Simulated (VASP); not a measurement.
# CaSe (F-43m) in VASP: elastic constants with LDA

Aim: the elastic constants of CaSe with LDA.

Everything below comes from runs of VASP 6.6.1. Logs are shortened: lines on timing, memory, paths and dates and some standing lists are left out, and cuts for length are marked.

## (1) The cell of the first run

The structure is cubic, space group F-43m (No. 216). The conventional cell has a = 6.600 Å, b = 6.600 Å, c = 6.600 Å, α = 90.00°, β = 90.00°, γ = 90.00°. Ca (site symmetry -43m) has 4 Se at 2.86 Å within 3.8 Å. Within 3.8 Å of Se (site symmetry -43m) lie 4 Ca at 2.86 Å.

## (2) Elastic constants, LDA

Contents of INCAR:

```
PREC = Accurate
ENCUT = 500
EDIFF = 1E-8
ISMEAR = 0
SIGMA = 0.01
LREAL = F
LASPH = T
NELM = 120
ALGO = Normal
ISIF = 3
LWAVE = F
LCHARG = F
IBRION = 6
NFREE = 2
POTIM = 0.015
NSW = 1
GGA_COMPAT = F
```

Contents of KPOINTS:

```
regular mesh
0
Gamma
  6 6 6
```

Contents of POSCAR:

```
CaSe
1.0
    0.0000000000      3.3000000000      3.3000000000
    3.3000000000      0.0000000000      3.3000000000
    3.3000000000      3.3000000000      0.0000000000
Ca Se
1 1
Direct
    0.0000000000      0.0000000000      0.0000000000
    0.2500000000      0.2500000000      0.2500000000
```

Potentials or basis: VASP PAW LDA potentials, release 64 (Ca_sv, Se).

Launch:

```
cat potpaw_LDA.64/Ca_sv/POTCAR potpaw_LDA.64/Se/POTCAR > POTCAR
mpirun -np 1 vasp_std > vasp.out
```

OUTCAR:

```text
PREC = Accurate
   ENCUT = 500
   EDIFF = 1E-8
   ISMEAR = 0
   LREAL = F
   LASPH = T
   NELM = 120
   ISIF = 3
   IBRION = 6
   NFREE = 2
   POTIM = 0.015
   NSW = 1

 ion  position               nearest neighbor table
   1  0.000  0.000  0.000-   2 2.86   2 2.86   2 2.86   2 2.86
   2  0.250  0.250  0.250-   1 2.86   1 2.86   1 2.86   1 2.86

  LATTYP: Found a face centered cubic cell.
 ALAT       =     6.6000000000

  Lattice vectors:

 A1 = (   0.0000000000,   3.3000000000,   3.3000000000)
 A2 = (   3.3000000000,   0.0000000000,   3.3000000000)
 A3 = (   3.3000000000,   3.3000000000,   0.0000000000)

Analysis of symmetry for initial positions (statically):
=====================================================================
 Subroutine PRICEL returns:
 Original cell was already a primitive cell.

 Routine SETGRP: Setting up the symmetry group for a
 face centered cubic supercell.

 Subroutine GETGRP returns: Found 24 space group operations
 (whereof 24 operations were pure point group operations)
 out of a pool of 48 trial point group operations.

The static configuration has the point symmetry T_d .

Analysis of symmetry for dynamics (positions and initial velocities):
=====================================================================
 Subroutine PRICEL returns:
 Original cell was already a primitive cell.

 Routine SETGRP: Setting up the symmetry group for a
 face centered cubic supercell.

 Subroutine GETGRP returns: Found 24 space group operations
 (whereof 24 operations were pure point group operations)
 out of a pool of 48 trial point group operations.

The dynamic configuration has the point symmetry T_d .

 Subroutine INISYM returns: Found 24 space group operations
 (whereof 24 operations are pure point group operations),
 and found     1 'primitive' translations

----------------------------------------------------------------------------------------

[... 687 lines left out ...]
      9       3.8397      0.00000
     10       4.4647      0.00000
     11       4.8391      0.00000
     12       5.6879      0.00000

 [... further k-points ...]

------------------------ aborting loop because EDIFF is reached ----------------------------------------

  FORCE on cell =-STRESS in cart. coord.  units (eV):
  Direction    XX          YY          ZZ          XY          YZ          ZX
  --------------------------------------------------------------------------------------
  -------------------------------------------------------------------------------------
  Total       -1.1481392     -1.1466316     -1.1466316      0.0000000      0.0650874      0.0000000
  in kB      -25.5937137    -25.5601076    -25.5601076      0.0000000      1.4508935      0.0000000
  external PRESSURE =     -25.5713096 kB  Pullay stress =       0.0000000 kB
[... 17 lines left out ...]
  FREE ENERGIE OF THE ION-ELECTRON SYSTEM (eV)
  ---------------------------------------------------
  free  energy   TOTEN  =        -9.8135848722 eV

  energy  without entropy=       -9.8135848722  energy(sigma->0) =       -9.81358487

 INTERNAL STRAIN TENSORS FROM STRAINED CELLS
 ============================================

 INTERNAL STRAIN TENSOR FOR ION    1 for displacements in x,y,z  (eV/Angst):
          X           Y           Z          XY          YZ          ZX
  --------------------------------------------------------------------------------
  x     0.00000     0.00000     0.00000    -0.00000     4.33908     0.00000
  y    -0.00000     0.00000     0.00000     0.00000    -0.00000     4.33894
  z    -0.00000     0.00000     0.00000     4.33821    -0.00000     0.00000

 INTERNAL STRAIN TENSORS FROM DISPLACED ATOMS
 ============================================

 INTERNAL STRAIN TENSOR FOR ION    1 for displacements in x,y,z  (eV/Angst):
          X           Y           Z          XY          YZ          ZX
  --------------------------------------------------------------------------------
  x     0.00000     0.00000     0.00000     0.00000     4.34012     0.00000
  y     0.00000    -0.00000     0.00000     0.00000     0.00000     4.34012
  z     0.00000     0.00000     0.00000     4.34012     0.00000     0.00000

 INTERNAL STRAIN TENSOR FOR ION    2 for displacements in x,y,z  (eV/Angst):
          X           Y           Z          XY          YZ          ZX
  --------------------------------------------------------------------------------
  x     0.00000     0.00000     0.00000     0.00000    -4.33633     0.00000
  y     0.00000     0.00000     0.00000     0.00000     0.00000    -4.33633
  z     0.00000     0.00000     0.00000    -4.33633     0.00000     0.00000

 Eigenvectors and eigenvalues of the dynamical matrix
 ----------------------------------------------------

   1 f  =    5.662408 THz    35.577958 2PiTHz  188.877598 cm-1    23.417827 meV
             X         Y         Z           dx          dy          dz
      0.000000  0.000000  0.000000     0.814839   -0.000000   -0.000000
      1.650000  1.650000  1.650000    -0.579687    0.000000   -0.000000
[... 21 lines left out ...]
   6 f/i=    0.003867 THz     0.024295 2PiTHz    0.128977 cm-1     0.015991 meV
             X         Y         Z           dx          dy          dz
      0.000000  0.000000  0.000000    -0.416173    0.388224   -0.110087
      1.650000  1.650000  1.650000    -0.584995    0.545709   -0.154744

--------------------------------------------------------------------------------------------------------

 ELASTIC MODULI CONTR FROM IONIC RELAXATION (kBar)
 Direction    XX          YY          ZZ          XY          YZ          ZX
 --------------------------------------------------------------------------------
 XX          -0.0000     -0.0000     -0.0000      0.0000     -0.0000      0.0000
 YY          -0.0000     -0.0000     -0.0000      0.0000      0.0000      0.0000
 ZZ          -0.0000     -0.0000     -0.0000     -0.0000      0.0000      0.0000
 XY           0.0000      0.0000     -0.0000   -120.3482      0.0000      0.0000
 YZ          -0.0000      0.0000      0.0000      0.0000   -120.3482      0.0000
 ZX           0.0000      0.0000      0.0000      0.0000      0.0000   -120.3482
 --------------------------------------------------------------------------------

 TOTAL ELASTIC MODULI (kBar)
 Direction    XX          YY          ZZ          XY          YZ          ZX
 --------------------------------------------------------------------------------
 XX         351.4873    270.8637    270.8637      0.0000     -0.0000      0.0000
 YY         270.8637    351.4873    270.8637     -0.0000      0.0000      0.0000
 ZZ         270.8637    270.8637    351.4873     -0.0000     -0.0000     -0.0000
 XY           0.0000     -0.0000     -0.0000    114.6436     -0.0000      0.0000
 YZ          -0.0000      0.0000     -0.0000     -0.0000    114.6436     -0.0000
 ZX           0.0000      0.0000     -0.0000      0.0000     -0.0000    114.6436
 --------------------------------------------------------------------------------
```

stdout:

```text
POSCAR found type information on POSCAR CaSe
 POSCAR found :  2 types and       2 ions
 scaLAPACK will be used
 LDA part: xc-table for (Slater(with rela. corr.)+CA(PZ))
 , standard interpolation
 POSCAR, INCAR and KPOINTS ok, starting setup
 FFT: planning ... GRIDC
 FFT: planning ... GRID_SOFT
 FFT: planning ... GRID
 WAVECAR not read
 entering main loop
 Found     2 degrees of freedom:
 Adding 6 more for cell shape distortion
 Finite differences POTIM= 0.01500 DOF=   8
 bond charge predicted
 Finite differences progress:
 bond charge predicted
 Finite differences progress:
 bond charge predicted
 Finite differences progress:
 bond charge predicted
 Finite differences progress:
 bond charge predicted
 Finite differences progress:
 bond charge predicted
 Finite differences progress:
 bond charge predicted
 Finite differences progress:
 bond charge predicted
 Finite differences progress:
 bond charge predicted
 Finite differences progress:
 bond charge predicted
 Finite differences progress:
 bond charge predicted
 Finite differences progress:
 bond charge predicted
 Finite differences progress:
 bond charge predicted
 Finite differences progress:
 bond charge predicted
 Finite differences progress:
 bond charge predicted
 Finite differences progress:
 bond charge predicted
 Finite differences progress:
```

Run time: 10 min. Hardware: 1 thread of Intel Xeon Platinum 8375C at 2.90GHz (Ice Lake), shared host; peak memory 0.25 GiB.

What came out:

```
Elastic constants C11, C12, C44                         : 33, 25, 11 GPa
Voigt bulk modulus                                      : 27 GPa
Highest phonon frequency at Γ, LO-TO splitting left out : 189 cm⁻¹
```

Phonon frequencies in cm⁻¹ (negative: imaginary):
| q point | frequencies |
| --- | --- |
| (0.000, 0.000, 0.000) | 0 0 0 189 189 189 |

Elastic tensor in Voigt notation (GPa, in the Cartesian axes of the cell as first typed):
```
33 25 25  0  0  0
25 33 25  0  0  0
25 25 33  0  0  0
 0  0  0 11  0  0
 0  0  0  0 11  0
 0  0  0  0  0 11
```

Clamped-ion elastic tensor (GPa):
```
33 25 25  0  0  0
25 33 25  0  0  0
25 25 33  0  0  0
 0  0  0 23  0  0
 0  0  0  0 23  0
 0  0  0  0  0 23
```

On the elastic constants: the cell is under a tension of 2.6 GPa (a pressure of −2.6 GPa), the mean of the first three numbers on the first "in kB" line of OUTCAR. That line isn't among those quoted here. With IBRION = 6, VASP's tables follow a convention in which the nine constants of the upper-left block (C11, C12, …, C33) lack the cell's pressure, while stability, moduli and sound speeds follow from the slopes of stress against strain, which include it. So 2.6 GPa was taken from those nine, and the others, such as C44, are unchanged. That makes C11 33 GPa in place of 35, and the Voigt bulk modulus 27 GPa in place of 30. The table in the OUTCAR excerpt is as VASP printed it.

Caveat: the cell is under stress, which shifts elastic constants.
